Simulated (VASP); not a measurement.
# SiNi3 (Pm-3m) in VASP: notebook

SiNi3 is run at these levels: PBE; tasks: relaxation of cell and atoms, single point.

Everything below comes from runs of VASP 6.6.1. Logs are shortened: lines on timing, memory, paths and dates and some standing lists are left out, and cuts for length are marked.

**1. The cell of the first run**

The structure is cubic, space group Pm-3m (No. 221). Conventional cell: a = 3.464 Å, b = 3.464 Å, c = 3.464 Å, α = 90.00°, β = 90.00°, γ = 90.00°. Si (site symmetry m-3m) has 12 Ni at 2.45 Å within 3.2 Å. Ni (site symmetry 4/mmm) has 4 Si at 2.45 Å and 8 Ni at 2.45 Å within 3.2 Å.

**2. Relaxation of cell and atoms, PBE**

INCAR

```
SYSTEM = SiNi3
PREC = Accurate ; ENCUT = 600
EDIFF = 1E-7 ; ISMEAR = 0
SIGMA = 0.1 ; LREAL = .False.
LASPH = .True. ; NELM = 120
ALGO = Normal ; ISIF = 3
LWAVE = .False. ; LCHARG = .False.
GGA = PE ; IBRION = 2
NSW = 60 ; EDIFFG = -0.04
GGA_COMPAT = .False. ; NELMIN = 4
```

KPOINTS

```
Automatic mesh
0
Gamma
  6 6 6
  0 0 0
```

POSCAR

```
SiNi3
1.0
    3.4637400000      0.0000000000      0.0000000000
    0.0000000000      3.4637400000      0.0000000000
    0.0000000000      0.0000000000      3.4637400000
Si Ni
1 3
Direct
    0.0000000000      0.0000000000      0.0000000000
    0.0000000000      0.5000000000      0.5000000000
    0.5000000000      0.5000000000      0.0000000000
    0.5000000000      0.0000000000      0.5000000000
```

Potentials or basis: VASP PAW PBE potentials, release 64 (Si, Ni).

Command:

```console
$ cat potpaw_PBE.64/Si/POTCAR potpaw_PBE.64/Ni/POTCAR > POTCAR
$ mpirun -np 1 vasp_std > vasp.out
```

OUTCAR:

```text
SYSTEM = SiNi3
   PREC = Accurate
   ENCUT = 600
   EDIFF = 1E-7
   ISMEAR = 0
   LREAL = .False.
   LASPH = .True.
   NELM = 120
   ISIF = 3
   GGA = PE
   IBRION = 2
   NSW = 60
   EDIFFG = -0.04
   NELMIN = 4

 ion  position               nearest neighbor table
   1  0.000  0.000  0.000-   2 2.45   3 2.45   4 2.45   2 2.45   4 2.45   2 2.45   3 2.45   2 2.45
                             3 2.45   4 2.45   4 2.45   3 2.45
   2  0.000  0.500  0.500-   1 2.45   3 2.45   4 2.45   1 2.45   3 2.45   1 2.45   4 2.45   1 2.45
                             3 2.45   4 2.45   3 2.45   4 2.45
   3  0.500  0.500  0.000-   1 2.45   2 2.45   4 2.45   2 2.45   4 2.45   1 2.45   4 2.45   4 2.45
                             1 2.45   2 2.45   2 2.45   1 2.45
   4  0.500  0.000  0.500-   1 2.45   2 2.45   3 2.45   1 2.45   3 2.45   2 2.45   3 2.45   3 2.45
                             1 2.45   2 2.45   1 2.45   2 2.45

  LATTYP: Found a simple cubic cell.
 ALAT       =     3.4637400000

  Lattice vectors:

 A1 = (   3.4637400000,   0.0000000000,   0.0000000000)
 A2 = (   0.0000000000,   3.4637400000,   0.0000000000)
 A3 = (   0.0000000000,   0.0000000000,   3.4637400000)

Analysis of symmetry for initial positions (statically):
=====================================================================
 Subroutine PRICEL returns:
 Original cell was already a primitive cell.

 Routine SETGRP: Setting up the symmetry group for a
 simple cubic supercell.

 Subroutine GETGRP returns: Found 48 space group operations
 (whereof 48 operations were pure point group operations)
 out of a pool of 48 trial point group operations.

The static configuration has the point symmetry O_h .

Analysis of symmetry for dynamics (positions and initial velocities):
=====================================================================
 Subroutine PRICEL returns:
 Original cell was already a primitive cell.

 Routine SETGRP: Setting up the symmetry group for a
 simple cubic supercell.

 Subroutine GETGRP returns: Found 48 space group operations
 (whereof 48 operations were pure point group operations)
 out of a pool of 48 trial point group operations.

The dynamic configuration has the point symmetry O_h .

 Subroutine INISYM returns: Found 48 space group operations
 (whereof 48 operations are pure point group operations),
 and found     1 'primitive' translations

----------------------------------------------------------------------------------------

                                     Primitive cell

  volume of cell :      41.5562

  direct lattice vectors                    reciprocal lattice vectors
     3.463740000  0.000000000  0.000000000     0.288705272  0.000000000  0.000000000
     0.000000000  3.463740000  0.000000000     0.000000000  0.288705272  0.000000000
     0.000000000  0.000000000  3.463740000     0.000000000  0.000000000  0.288705272

  length of vectors
     3.463740000  3.463740000  3.463740000     0.288705272  0.288705272  0.288705272

  position of ions in fractional coordinates (direct lattice)
     0.000000000  0.000000000  0.000000000
     0.000000000  0.500000000  0.500000000
     0.500000000  0.500000000  0.000000000
     0.500000000  0.000000000  0.500000000

  ion indices of the primitive-cell ions
   primitive index   ion index
                 1           1
                 2           2
                 3           3
                 4           4

----------------------------------------------------------------------------------------

 KPOINTS: Automatic mesh

Automatic generation of k-mesh.
 Grid dimensions read from file:
 generate k-points for:    6    6    6

 Generating k-lattice:

  Cartesian coordinates                     Fractional coordinates (reciprocal lattice)
     0.048117545  0.000000000  0.000000000     0.166666667  0.000000000  0.000000000
     0.000000000  0.048117545  0.000000000     0.000000000  0.166666667  0.000000000
     0.000000000  0.000000000  0.048117545     0.000000000  0.000000000  0.166666667

  Length of vectors
     0.048117545  0.048117545  0.048117545

  Shift w.r.t. Gamma in fractional coordinates (k-lattice)
     0.000000000  0.000000000  0.000000000

 Subroutine IBZKPT returns following result:
 ===========================================

 Found     20 irreducible k-points:

 Following reciprocal coordinates:
            Coordinates               Weight
  0.000000  0.000000  0.000000      1.000000
  0.166667  0.000000  0.000000      6.000000
  0.333333  0.000000  0.000000      6.000000
  0.500000  0.000000  0.000000      3.000000
  0.166667  0.166667  0.000000     12.000000
  0.333333  0.166667  0.000000     24.000000
[... 12 lines left out ...]
  0.500000  0.500000  0.333333      6.000000
  0.500000  0.500000  0.500000      1.000000
   k-points           NKPTS =     20   k-points in BZ     NKDIM =     20   number of bands    NBANDS=     21
   number of dos      NEDOS =    301   number of ions     NIONS =      4
   total plane-waves  NPLWV =  21952
   dimension x,y,z NGX =    28 NGY =   28 NGZ =   28
   dimension x,y,z NGXF=    56 NGYF=   56 NGZF=   56
   ions per type =               1   3
   NGX,Y,Z   is equivalent  to a cutoff of  13.44, 13.44, 13.44 a.u.
   NGXF,Y,Z  is equivalent  to a cutoff of  26.88, 26.88, 26.88 a.u.
 SYSTEM =  SiNi3
   PREC   = accura    normal or accurate (medium, high low for compatibility)
   ISTART =      0    job   : 0-new  1-cont  2-samecut
   ICHARG =      2    charge: 1-file 2-atom 10-const
   ISPIN  =      1    spin polarized calculation?
   LNONCOLLINEAR =      F non collinear calculations
   LSORBIT =      F    spin-orbit coupling
   LASPH  =      T    aspherical Exc in radial PAW
   ENCUT  =  600.0 eV  44.10 Ry    6.64 a.u.   6.92  6.92  6.92*2*pi/ulx,y,z
   NELM   =    120;   NELMIN=  4; NELMDL= -5     # of ELM steps
   EDIFF  = 0.1E-06   stopping-criterion for ELM
   LREAL  =      F    real-space projection
   EDIFFG = -.4E-01   stopping-criterion for IOM
   NSW    =     60    number of steps for IOM
   IBRION =      2    ionic relax: 0-MD 1-quasi-New 2-CG
   NFREE  =      1    steps in history (QN), initial steepest desc. (CG)
   ISIF   =      3    stress and relaxation
   ISYM   =      2    0-nonsym 1-usesym 2-fastsym
   POTIM  = 0.5000    time-step for ionic-motion
   TEBEG  =    0.0;   TEEND  =   0.0 temperature during run
   PSTRESS=    0.0 pullay stress
   NELECT =      34.0000    total number of electrons
   NUPDOWN=      -1.0000    fix difference up-down
   EMIN   =  10.00;   EMAX   =-10.00  energy-range for DOS
   EFERMI =   0.00;   METHOD = LEGACY
   ISMEAR =     0;   SIGMA  =   0.10  broadening in eV -4-tet -1-fermi 0-gaus
   EFERMI_NEDOS =   21; number of points for ismear=-14 and -15
   IALGO  =     38    algorithm
   IMIX   =      4    mixing-type and parameters
     AMIX     =   0.40;   BMIX     =  1.00
     AMIX_MAG =   1.60;   BMIX_MAG =  1.00
  volume/ion in A,a.u.               =      10.39        70.11
  Fermi-wavevector in a.u.,A,eV,Ry     =   1.531167  2.893486 31.898477  2.344472
  Thomas-Fermi vector in A             =   2.638549
   LORBIT       =      0    0 simple, 1 ext, 2 COOP (PROOUT), +10 PAW based schemes
   GGA     = PE    functional components
   LHFCALC =     F    Hartree Fock is set to
   AEXX    =    0.0000 exact exchange contribution
   IVDW    =     0    specifies the selected vdW correction
   LEPSILON=     F    determine dielectric tensor
   LRPA    =     F    only Hartree local field effects (RPA)
 conjugate gradient relaxation of ions
 non-spin polarized calculation
 Gauss-broadening in eV      SIGMA  =   0.10
  energy-cutoff  :      600.00
  volume of cell :       41.56
 maximum number of plane-waves:      1409
 NGX is ok and might be reduce to    28

--------------------------------------- Ionic step        1  -------------------------------------------

 number of electron      33.9999971 magnetization

 Free energy of the ion-electron system (eV)
  ---------------------------------------------------
  ext. energy  EPLUGINS =         0.00000000
  ---------------------------------------------------
  free energy    TOTEN  =       -23.64359764 eV

  energy without entropy =      -23.63524034  energy(sigma->0) =      -23.63941899

------------------------ aborting loop because EDIFF is reached ----------------------------------------

  FORCE on cell =-STRESS in cart. coord.  units (eV):
  Direction    XX          YY          ZZ          XY          YZ          ZX
  --------------------------------------------------------------------------------------
  -------------------------------------------------------------------------------------
  Total        2.1869285      2.1869285      2.1869285     -0.0000000      0.0000000     -0.0000000
  in kB       84.3158673     84.3158673     84.3158673     -0.0000000      0.0000000     -0.0000000
  external PRESSURE =      84.3158673 kB  Pullay stress =       0.0000000 kB

 VOLUME and BASIS-vectors are now :
 -----------------------------------------------------------------------------
  energy-cutoff  :      600.00
  volume of cell :       41.56
      direct lattice vectors                 reciprocal lattice vectors
     3.463740000  0.000000000  0.000000000     0.288705272  0.000000000  0.000000000
     0.000000000  3.463740000  0.000000000     0.000000000  0.288705272  0.000000000
     0.000000000  0.000000000  3.463740000     0.000000000  0.000000000  0.288705272
[... 39 lines left out ...]
 POSITION                                       TOTAL-FORCE (eV/Angst)
 -----------------------------------------------------------------------------------
      0.00000      0.00000      0.00000        -0.000000     -0.000000      0.000000
      0.00000      1.77755      1.77755        -0.000000      0.000000      0.000000
      1.77755      1.77755     -0.00000        -0.000000     -0.000000      0.000000
      1.77755      0.00000      1.77755         0.000000      0.000000      0.000000
 -----------------------------------------------------------------------------------
    total drift:                                0.000000      0.000000      0.000000

  FREE ENERGIE OF THE ION-ELECTRON SYSTEM (eV)
  ---------------------------------------------------
  free  energy   TOTEN  =       -23.6355781476 eV

  energy  without entropy=      -23.6265337191  energy(sigma->0) =      -23.63105593

--------------------------------------- Ionic step        3  -------------------------------------------

 number of electron      33.9999979 magnetization

 Free energy of the ion-electron system (eV)
  ---------------------------------------------------
  ext. energy  EPLUGINS =         0.00000000
  ---------------------------------------------------
  free energy    TOTEN  =       -23.68283442 eV

  energy without entropy =      -23.67416816  energy(sigma->0) =      -23.67850129

 E-fermi :  10.6632     XC(G=0): -13.0966

 val. band max:       10.6334976939   @ k =   0.5000   0.5000   0.3333
 cond. band min:      10.6835743143   @ k =   0.0000   0.0000   0.0000
 fundamental gap:      0.0500766204
 Fermi energy:        10.6631847218

 k-point     1 :       0.0000    0.0000    0.0000
  band No.  band energies     occupation
      1      -1.2722      2.00000
      2       5.7845      2.00000
      3       6.6051      2.00000
      4       6.6051      2.00000
      5       7.1236      2.00000
      6       7.1236      2.00000
[... 13 lines left out ...]
     20      15.4746      0.00000
     21      16.9782      0.00000
[... 476 lines left out ...]
 POSITION                                       TOTAL-FORCE (eV/Angst)
 -----------------------------------------------------------------------------------
      0.00000      0.00000      0.00000        -0.000000     -0.000000      0.000000
      0.00000      1.75318      1.75318        -0.000000      0.000000      0.000000
      1.75318      1.75318     -0.00000        -0.000000     -0.000000      0.000000
      1.75318      0.00000      1.75318         0.000000      0.000000      0.000000
 -----------------------------------------------------------------------------------
    total drift:                                0.000000      0.000000      0.000000

  FREE ENERGIE OF THE ION-ELECTRON SYSTEM (eV)
  ---------------------------------------------------
  free  energy   TOTEN  =       -23.6828344231 eV

  energy  without entropy=      -23.6741681634  energy(sigma->0) =      -23.67850129

 reached required accuracy - stopping structural energy minimisation
```

Wall time 37 s (1 thread of Intel Xeon 8481C, shared host); peak memory 0.17 GiB.

Results:

```
Free energy                           : -23.6828 eV
Relaxed volume                        : 10.78 Å³/atom
Relaxed cell                          : a = 3.506 Å, b = 3.506 Å, c = 3.506 Å, α = 90.00°, β = 90.00°, γ = 90.00°
Space group after relaxing (to 0.1 Å) : Pm-3m (No. 221)
Energy gained by relaxing             : 9.8 meV/atom
Ionic steps                           : 3
Pressure after relaxing               : 0.0 GPa
Band gap on the k mesh                : zero (bands 17 and 18 overlap by 0.24 eV)
```

Step by step:
```tsv
step	energy change (eV)	largest force (eV/Å)	pressure (GPa)	volume (Å³)
1	0.0000	0.0000	8.43	41.56
2	0.0080	0.0000	-7.86	44.93
3	-0.0392	0.0000	-0.03	43.11
```

Final structure:
```xyz
4
Lattice="3.5064 0.0000 0.0000 0.0000 3.5064 0.0000 0.0000 0.0000 3.5064" Properties=species:S:1:pos:R:3 pbc="T T T"
Si    0.0000    0.0000    0.0000
Ni    0.0000    1.7532    1.7532
Ni    1.7532    1.7532    0.0000
Ni    1.7532    0.0000    1.7532
```

Levels at points of the mesh, in eV from the Fermi level:
| k point | band 15 | band 16 | band 17 | band 18 | band 19 | band 20 |
| --- | --- | --- | --- | --- | --- | --- |
| (0.00, 0.00, 0.00) | -0.63 | -0.31 | 0.02 | 0.02 | 0.02 | 4.81 |
| (0.50, 0.00, 0.00) | -1.15 | -0.57 | 0.02 | 3.59 | 3.59 | 5.19 |
| (0.50, 0.50, 0.00) | -1.12 | -1.02 | -0.96 | 0.64 | 0.64 | 5.57 |
| (0.50, 0.50, 0.50) | -1.25 | -0.40 | -0.22 | -0.22 | -0.22 | 1.19 |

Spin polarisation is off, so any magnetic state and its effect on volume and gap are missing.

**3. Single point, PBE**

This run uses another cell than the first one, of 10.77 Å³/atom.

INCAR

```
ALGO     = Normal         # electronic algorithm
EDIFF    = 1E-6           # SCF threshold, eV
ENCUT    = 600            # plane-wave cutoff, eV
GGA      = PE             # functional
GGA_COMPAT= False        
ISIF     = 2              # what is computed and relaxed
ISMEAR   = 0              # smearing method
LASPH    = True           # aspherical terms in the spheres
LCHARG   = True           # write CHGCAR
LELF     = True           # ELF
LREAL    = False          # projectors in reciprocal space
LVHAR    = True         
LWAVE    = False          # write WAVECAR
NBANDS   = 25             # bands
NELM     = 120            # most SCF steps
PREC     = Accurate       # precision mode
SIGMA    = 0.1            # smearing width, eV
```

KPOINTS

```
k-points
0
Gamma
  6 6 6
```

POSCAR

```
SiNi3
1.0
    3.5051263720      0.0000000000      0.0000000000
    0.0000000000      3.5051263720      0.0000000000
    0.0000000000      0.0000000000      3.5051263720
Si Ni
1 3
Direct
    0.0000000000      0.0000000000      0.0000000000
    0.0000000000      0.5000000000      0.5000000000
    0.5000000000      0.5000000000      0.0000000000
    0.5000000000      0.0000000000      0.5000000000
```

Potentials or basis: VASP PAW PBE potentials, release 64 (Si, Ni).

Command:

```console
$ cat potpaw_PBE.64/Si/POTCAR potpaw_PBE.64/Ni/POTCAR > POTCAR
$ mpirun -np 1 vasp_std > vasp.out
```

Run time: 29 s. Hardware: 1 thread of Intel Xeon 8481C, shared host; peak memory 0.17 GiB.

It converged, with:

| Item | Value |
| --- | --- |
| Free energy | -23.6835 eV |
| Pressure | 0.2 GPa |
| Band gap on the k mesh | zero (bands 17 and 18 overlap by 0.24 eV) |

Levels at points of the mesh, in eV from the Fermi level:
```
           k point  band 13  band 14  band 15  band 16  band 17  band 18  band 19  band 20  band 21  band 22
(0.00, 0.00, 0.00)    -0.90    -0.63    -0.63    -0.31     0.02     0.02     0.02     4.82     6.32     6.32
(0.50, 0.00, 0.00)    -1.32    -1.30    -1.16    -0.57     0.02     3.59     3.59     5.20     5.26     5.26
(0.50, 0.50, 0.00)    -1.45    -1.43    -1.12    -1.02    -0.96     0.64     0.64     5.58     6.33     7.66
(0.50, 0.50, 0.50)    -1.45    -1.25    -1.25    -0.41    -0.22    -0.22    -0.22     1.20     4.01     4.01
```

Spin polarisation is off, so any magnetic state and its effect on volume and gap are missing.

**4. Single point, PBE**

INCAR

```
PREC = Accurate
ENCUT = 600
EDIFF = 1E-6
ISMEAR = 0
SIGMA = 0.1
LREAL = False
LASPH = True
NELM = 120
ALGO = Normal
ISIF = 2
LWAVE = False
LCHARG = False
GGA = PE
NBANDS = 25
GGA_COMPAT = False
```

KPOINTS

```
regular mesh
0
Gamma
  6 6 6
```

POSCAR

```
SiNi3
1.0
    3.4637400000      0.0000000000      0.0000000000
    0.0000000000      3.4637400000      0.0000000000
    0.0000000000      0.0000000000      3.4637400000
Si Ni
1 3
Direct
    0.0000000000      0.0000000000      0.0000000000
    0.0000000000      0.5000000000      0.5000000000
    0.5000000000      0.5000000000      0.0000000000
    0.5000000000      0.0000000000      0.5000000000
```

Command:

```console
$ cat potpaw_PBE.64/Si/POTCAR potpaw_PBE.64/Ni/POTCAR > POTCAR
$ mpirun -np 1 vasp_std > vasp.out
```

It took 29 s on 1 thread of Intel Xeon 8481C, shared host; peak memory 0.17 GiB.

It converged, with:

| Quantity | Value |
| --- | --- |
| Free energy | -23.6436 eV |
| Pressure | 8.4 GPa |
| Band gap on the k mesh | zero (bands 17 and 18 overlap by 0.25 eV) |

Levels at points of the mesh, in eV from the Fermi level:
```
           k point  band 15  band 16  band 17  band 18  band 19  band 20
(0.00, 0.00, 0.00)    -0.67    -0.32     0.02     0.02     0.02     5.16
(0.50, 0.00, 0.00)    -1.22    -0.60     0.02     3.73     3.73     5.34
(0.50, 0.50, 0.00)    -1.18    -1.08    -1.01     0.68     0.68     5.80
(0.50, 0.50, 0.50)    -1.32    -0.48    -0.23    -0.23    -0.23     1.35
```

Caveat: the cell stands under pressure.

**5. The runs side by side**

| task | cell | gap on the mesh (eV) | pressure (GPa) |
| --- | --- | --- | --- |
| relaxation of cell and atoms | relaxed from a = 3.464 Å, 4 atoms | none | 0.0 |
| single point | a = 3.505 Å, 4 atoms | none | 0.2 |
| single point | a = 3.464 Å, 4 atoms | none | 8.4 |

Alike in all rows: level PBE; potentials or basis VASP PAW PBE potentials, release 64 (Si, Ni); no spin polarisation; k mesh 6 × 6 × 6; cutoff (eV) 600; smearing gaussian 0.1 eV.

Caveats: the cell stands under pressure (at least some runs).

Absolute energies hang on the potentials; compare differences alone.

The gap in the log of VASP goes by the Fermi energy; the results here count the filled bands.